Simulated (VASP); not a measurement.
SiS2: single point with r2SCAN

Crystal: SiS2.

```xyz
6
Lattice="-2.7100 2.7100 4.3590 2.7100 -2.7100 4.3590 2.7100 2.7100 -4.3590" Properties=species:S:1:pos:R:3 pbc="T T T"
Si    0.0000    0.0000    0.0000
Si    0.0000    2.7100    2.1795
S     1.2314    1.3550    1.0897
S    -1.3550    1.4786    3.2692
S     1.4786    1.3550    5.4487
S     4.0650    1.2314   -1.0897
```

```json
{
 "Program": "VASP 6.6.1",
 "Task": "single point",
 "Functional": "r2SCAN",
 "Potentials or basis": "VASP PAW PBE potentials, release 64 (Si, S)",
 "Cutoff": "550 eV",
 "k mesh": "9 × 9 × 9",
 "Occupations": "fermi-dirac, width 0.01 eV",
 "Spin": "no spin polarisation",
 "Dipole correction": "no",
 "Further INCAR settings": "ALGO = Normal; EDIFF = 1e-06; NBANDS = 25"
}
```

```json
{
  "Pressure": "1.2 GPa",
  "Largest force": "0.034 eV/Å",
  "Band gap on the k mesh": "3.33 eV (least direct gap 3.46 eV)"
}
```

Forces in eV/Å, atoms in the order of the input:
```
Si   0.000  0.000  0.000
Si   0.000  0.000  0.000
S   -0.034  0.000  0.000
S    0.000  0.034  0.000
S    0.034  0.000  0.000
S    0.000 -0.034  0.000
```

Stress tensor (GPa, compression positive):
```
1.18 0.00 0.00
0.00 1.18 0.00
0.00 0.00 1.28
```

Levels at points of the mesh, in eV from the valence-band top:
```
           k point  band 12  band 13  band 14  band 15  band 16  band 17  band 18  band 19  band 20  band 21
(0.00, 0.00, 0.00)    -1.56    -1.56    -0.47    -0.47    -0.14     3.33     4.59     4.93     6.15     6.15
```

Wall time 29 min on 1 thread of Oxide Virtual Turin-like Processor, with other jobs on the host, peak memory 0.45 GiB.

Caveat: the PAW data sets were made with another functional, which shifts forces and pressure a little. A k mesh can miss the band edges.
